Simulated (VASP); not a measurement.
# Au (Fm-3m) in VASP: single point with PBE+D3(BJ)

Aim: the single point of Au with PBE+D3(BJ).

Everything below comes from runs of VASP 6.6.1. Logs are shortened: lines on timing, memory, paths and dates and some standing lists are left out, and cuts for length are marked.

### 1 The cell of the first run

It takes space group Fm-3m (No. 225, cubic). The conventional cell has a = 4.103 Å, b = 4.103 Å, c = 4.103 Å, α = 90.00°, β = 90.00°, γ = 90.00°. Au (site symmetry m-3m) has 12 Au at 2.90 Å within 3.8 Å.

### 2 Single point, PBE+D3(BJ)

INCAR reads:

```
SYSTEM = Au
PREC = Accurate ; ENCUT = 500
EDIFF = 1E-6 ; ISMEAR = 0
SIGMA = 0.1 ; LREAL = .FALSE.
LASPH = .TRUE. ; NELM = 120
ALGO = Normal ; ISIF = 2
LWAVE = .FALSE. ; LCHARG = .TRUE.
GGA = PE ; IVDW = 12
LELF = .TRUE. ; LVHAR = .TRUE.
NBANDS = 12 ; GGA_COMPAT = .FALSE.
```

KPOINTS reads:

```
Automatic mesh
0
G
  18 18 18
  0 0 0
```

POSCAR reads:

```
Au
1.0
    0.0000000000      2.0516124950      2.0516124950
    2.0516124950      0.0000000000      2.0516124950
    2.0516124950      2.0516124950      0.0000000000
Au
1
Direct
    0.0000000000      0.0000000000      0.0000000000
```

Potentials or basis: VASP PAW PBE potentials, release 64 (Au).

The run is started by

```bash
cat potpaw_PBE.64/Au/POTCAR > POTCAR
mpirun -np 1 vasp_std > vasp.out
```

OUTCAR:

```text
SYSTEM = Au
   PREC = Accurate
   ENCUT = 500
   EDIFF = 1E-6
   ISMEAR = 0
   LREAL = .FALSE.
   LASPH = .TRUE.
   NELM = 120
   ISIF = 2
   GGA = PE
   IVDW = 12
 IVDW          = 12

 ion  position               nearest neighbor table
   1  0.000  0.000  0.000-

  LATTYP: Found a face centered cubic cell.
 ALAT       =     4.1032249900

  Lattice vectors:

 A1 = (   0.0000000000,   2.0516124950,   2.0516124950)
 A2 = (   2.0516124950,   0.0000000000,   2.0516124950)
 A3 = (   2.0516124950,   2.0516124950,   0.0000000000)

Analysis of symmetry for initial positions (statically):
=====================================================================
 Subroutine PRICEL returns:
 Original cell was already a primitive cell.

 Routine SETGRP: Setting up the symmetry group for a
 face centered cubic supercell.

 Subroutine GETGRP returns: Found 48 space group operations
 (whereof 48 operations were pure point group operations)
 out of a pool of 48 trial point group operations.

The static configuration has the point symmetry O_h .

Analysis of symmetry for dynamics (positions and initial velocities):
=====================================================================
 Subroutine PRICEL returns:
 Original cell was already a primitive cell.

 Routine SETGRP: Setting up the symmetry group for a
 face centered cubic supercell.

 Subroutine GETGRP returns: Found 48 space group operations
 (whereof 48 operations were pure point group operations)
 out of a pool of 48 trial point group operations.

The dynamic configuration has the point symmetry O_h .

 Subroutine INISYM returns: Found 48 space group operations
 (whereof 48 operations are pure point group operations),
 and found     1 'primitive' translations

----------------------------------------------------------------------------------------

                                     Primitive cell

  volume of cell :      17.2709

  direct lattice vectors                    reciprocal lattice vectors
     0.000000000  2.051612495  2.051612495    -0.243710740  0.243710740  0.243710740
     2.051612495  0.000000000  2.051612495     0.243710740 -0.243710740  0.243710740
     2.051612495  2.051612495  0.000000000     0.243710740  0.243710740 -0.243710740

  length of vectors
     2.901418215  2.901418215  2.901418215     0.422119385  0.422119385  0.422119385

  position of ions in fractional coordinates (direct lattice)
     0.000000000  0.000000000  0.000000000

  ion indices of the primitive-cell ions
   primitive index   ion index
                 1           1

----------------------------------------------------------------------------------------
[... 83 lines left out ...]
   EMIN   =  10.00;   EMAX   =-10.00  energy-range for DOS
   EFERMI =   0.00;   METHOD = LEGACY
   ISMEAR =     0;   SIGMA  =   0.10  broadening in eV -4-tet -1-fermi 0-gaus
   EFERMI_NEDOS =   21; number of points for ismear=-14 and -15
   IALGO  =     38    algorithm
   IMIX   =      4    mixing-type and parameters
     AMIX     =   0.40;   BMIX     =  1.00
     AMIX_MAG =   1.60;   BMIX_MAG =  1.00
  volume/ion in A,a.u.               =      17.27       116.55
  Fermi-wavevector in a.u.,A,eV,Ry     =   1.408533  2.661742 26.993489  1.983966
  Thomas-Fermi vector in A             =   2.530681
   LORBIT       =      0    0 simple, 1 ext, 2 COOP (PROOUT), +10 PAW based schemes
   GGA     = PE    functional components
   LHFCALC =     F    Hartree Fock is set to
   AEXX    =    0.0000 exact exchange contribution
   IVDW    =    12    specifies the selected vdW correction
   LEPSILON=     F    determine dielectric tensor
   LRPA    =     F    only Hartree local field effects (RPA)
 non-spin polarized calculation
 Gauss-broadening in eV      SIGMA  =   0.10
  energy-cutoff  :      500.00
  volume of cell :       17.27
 maximum number of plane-waves:       452
 NGX is ok and might be reduce to    24

 number of electron      11.0000001 magnetization

 Free energy of the ion-electron system (eV)
  ---------------------------------------------------
  ext. energy  EPLUGINS =         0.00000000
  ---------------------------------------------------
  free energy    TOTEN  =        -3.20980345 eV

  energy without entropy =       -3.20847348  energy(sigma->0) =       -3.20913846

 E-fermi :   9.2257     XC(G=0): -12.6367

 val. band max:        9.2218537141   @ k =   0.5000   0.2778   0.1111
 cond. band min:       9.2350524918   @ k =   0.5000   0.1667   0.0556
 fundamental gap:      0.0131987777
 Fermi energy:         9.2257014749

 k-point     1 :       0.0000    0.0000    0.0000
  band No.  band energies     occupation
      1      -0.4619      2.00000
      2       4.6335      2.00000
      3       4.6335      2.00000
      4       4.6335      2.00000
      5       6.1129      2.00000
      6       6.1129      2.00000
      7      23.7930      0.00000
      8      27.7163      0.00000
      9      27.7163      0.00000
     10      27.7163      0.00000
     11      32.5772      0.00000
     12      37.0712      0.00000
[... 331 lines left out ...]
 k-point    24 :      -0.2222    0.0556    0.0000
  band No.  band energies     occupation
      1       1.3149      2.00000
      2       4.3776      2.00000
      3       4.9325      2.00000
      4       4.9685      2.00000
      5       6.0224      2.00000
      6       6.4932      2.00000
      7      20.7534      0.00000
      8      24.8363      0.00000
      9      27.6670      0.00000
     10      29.9771      0.00000
     11      30.5167      0.00000
     12      31.9712      0.00000

 [... further k-points ...]

------------------------ aborting loop because EDIFF is reached ----------------------------------------

 Edisp (eV)   -0.65633

 E8    (eV) :    -0.2950

  FORCE on cell =-STRESS in cart. coord.  units (eV):
  Direction    XX          YY          ZZ          XY          YZ          ZX
  --------------------------------------------------------------------------------------
  -------------------------------------------------------------------------------------
  Total      -0.03058    -0.03058    -0.03058     0.00000     0.00000    -0.00000
  in kB      -2.83698    -2.83698    -2.83698     0.00000     0.00000    -0.00000
  external pressure =       -2.84 kB  Pullay stress =        0.00 kB

 VOLUME and BASIS-vectors are now :
 -----------------------------------------------------------------------------
  energy-cutoff  :      500.00
  volume of cell :       17.27
      direct lattice vectors                 reciprocal lattice vectors
     0.000000000  2.051612495  2.051612495    -0.243710740  0.243710740  0.243710740
     2.051612495  0.000000000  2.051612495     0.243710740 -0.243710740  0.243710740
     2.051612495  2.051612495  0.000000000     0.243710740  0.243710740 -0.243710740

 POSITION                                       TOTAL-FORCE (eV/Angst)
 -----------------------------------------------------------------------------------
      0.00000      0.00000      0.00000         0.000000      0.000000      0.000000
 -----------------------------------------------------------------------------------
    total drift:                               -0.000000      0.000000     -0.000000

  FREE ENERGIE OF THE ION-ELECTRON SYSTEM (eV)
  ---------------------------------------------------
  free  energy   TOTEN  =        -3.8661340967 eV

  energy  without entropy=       -3.8648041346  energy(sigma->0) =       -3.86546912
```

OSZICAR:

```text
N       E                     dE             d eps       ncg     rms          rms(c)
DAV:   1     0.477034255806E+02    0.47703E+02   -0.54525E+03  4920   0.788E+02
DAV:   2    -0.283683826271E+01   -0.50540E+02   -0.47741E+02  5480   0.183E+02
DAV:   3    -0.347204080645E+01   -0.63520E+00   -0.63417E+00  5672   0.197E+01
DAV:   4    -0.347421191701E+01   -0.21711E-02   -0.21710E-02  5616   0.133E+00
DAV:   5    -0.347422798972E+01   -0.16073E-04   -0.16073E-04  5764   0.109E-01    0.902E+00
DAV:   6    -0.323003110010E+01    0.24420E+00   -0.65559E-01  5108   0.655E+00    0.575E+00
DAV:   7    -0.321189838569E+01    0.18133E-01   -0.63159E-02  5560   0.205E+00    0.273E+00
DAV:   8    -0.320981052922E+01    0.20879E-02   -0.15422E-03  5176   0.332E-01    0.250E-01
DAV:   9    -0.320979805825E+01    0.12471E-04   -0.76255E-06  5748   0.244E-02    0.203E-02
DAV:  10    -0.320980348844E+01   -0.54302E-05   -0.26532E-06  5560   0.156E-02    0.145E-03
DAV:  11    -0.320980344552E+01    0.42923E-07   -0.56675E-08  2964   0.183E-03
   1 F= -.38661341E+01 E0= -.38654691E+01  d E =-.132996E-02
```

stdout:

```text
POSCAR found type information on POSCAR Au
 POSCAR found :  1 types and       1 ions
 scaLAPACK will be used
 LDA part: xc-table for (Slater+PW92), standard interpolation
 POSCAR, INCAR and KPOINTS ok, starting setup
 FFT: planning ... GRIDC
 FFT: planning ... GRID_SOFT
 FFT: planning ... GRID
 WAVECAR not read
 entering main loop
```

It took 29 s on 1 thread of Intel Xeon 8481C, shared host; peak memory 0.18 GiB.

What came out:

```yaml
Free_energy: -3.8661 eV
Pressure: -0.3 GPa
Band_gap_on_the_k_mesh: zero (an odd number of electrons rules out a gap without spin polarisation)
Dispersion_energy_per_atom: -0.656 eV
```

Caveat: spin-orbit coupling is left out, which moves the levels of the heavy elements.
